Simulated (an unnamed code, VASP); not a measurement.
## Sr in VASP and in the unnamed code

```
Sr
1.0
     3.79830    0.00000    0.00000
    -1.89915    4.10254    0.00000
     0.00000    0.00000    7.01332
Sr
2
Direct
  0.33333 0.66667 0.25000
  0.66667 0.33333 0.75000
```

Change from the starting cell: strain +e along x and -e along y -0.1100, strain +e along z and -e/2 along x and y +0.0000.

Alike in both runs: task single point; functional PBE; k mesh 12 × 12 × 6; occupations gaussian, width 0.15 eV; no spin polarisation.

|  | VASP | unnamed code |
| --- | --- | --- |
| version | VASP 6.6.1 | unnamed code |
| potentials or method | VASP PAW PBE potentials, release 64 (Sr_sv) | scalar-relativistic, plane waves, PAW |
| plane-wave cutoff (eV) | 520 | 420 |
| valence electrons in the cell | 20 | 20 |

|  | VASP | unnamed code | unnamed code less VASP |
| --- | --- | --- | --- |
| gap on the k mesh at the Fermi level (eV) | none | none | - |
| pressure (GPa) | 0.4 | 0.4 | 0.00 |
| traceless stress, the component that is largest in VASP (GPa) | 3.02 | 3.01 | -0.006 |
| rms of the force components (eV/Å) | 0.105 | 0.105 | 0.0000 |

Atom by atom the forces differ by 0.000 eV/Å (rms over components). A gap of «none» marks a metal or a gap that the smearing closes. With one functional, cell and mesh, what is left measures potentials, basis and numerics.

How long it took:

|  | VASP | unnamed code |
| --- | --- | --- |
| wall time | not given | 12 s |
| run on | 1 core | 1 thread |
| processor | Intel Xeon 6975P-C (Granite Rapids) | Arm Neoverse V1 |
| launch command | `mpirun -np 1 vasp_std > vasp.out` | `dft run input.yaml --threads 1 --pin off --max-ram 2048MiB --backend cpu --events-out ev --progress --plain --runs-dir out` |

Each run was timed once on a host shared with other jobs, which can slow it. A run may also have computed things that aren't shown. The unnamed code was a development build.
